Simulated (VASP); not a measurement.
CdS, 2 atoms in the cell. The cell holds a wire or tube with vacuum around it, 2 atoms: a = 10.000 Å, b = 9.300 Å, c = 4.367 Å, α = 90.00°, β = 90.00°, γ = 90.00°. 

```yaml
Program: VASP 6.6.1
Task: single point
Functional: PBE
Potentials_or_basis: VASP PAW PBE potentials, release 64 (Cd_sv_GW, S)
Cutoff: 470 eV
k_mesh: 1 × 1 × 16
Occupations: gaussian, width 0.05 eV
Spin: collinear spin
Starting_moments: "[0.5, 0.5] μB"
Dipole_correction: no
Further_INCAR_settings: ALGO = Normal; EDIFF = 1e-06; NBANDS = 24
```

Potentials or basis: VASP PAW PBE potentials, release 64 (Cd_sv_GW, S).

Launch:

```sh
$ cat potpaw_PBE.64/Cd_sv_GW/POTCAR potpaw_PBE.64/S/POTCAR > POTCAR
$ mpirun -np 1 vasp_std > vasp.out
```

Hardware: 1 thread of Intel(R) Xeon(R) Platinum 8488C (Sapphire Rapids), on a shared host.

Task: Estimate the wall time of this run.

Result: Wall time 3.8 min on 1 thread of Intel(R) Xeon(R) Platinum 8488C (Sapphire Rapids) (shared host), peak memory 0.59 GiB. Counts: scf iterations 22, k points 9.
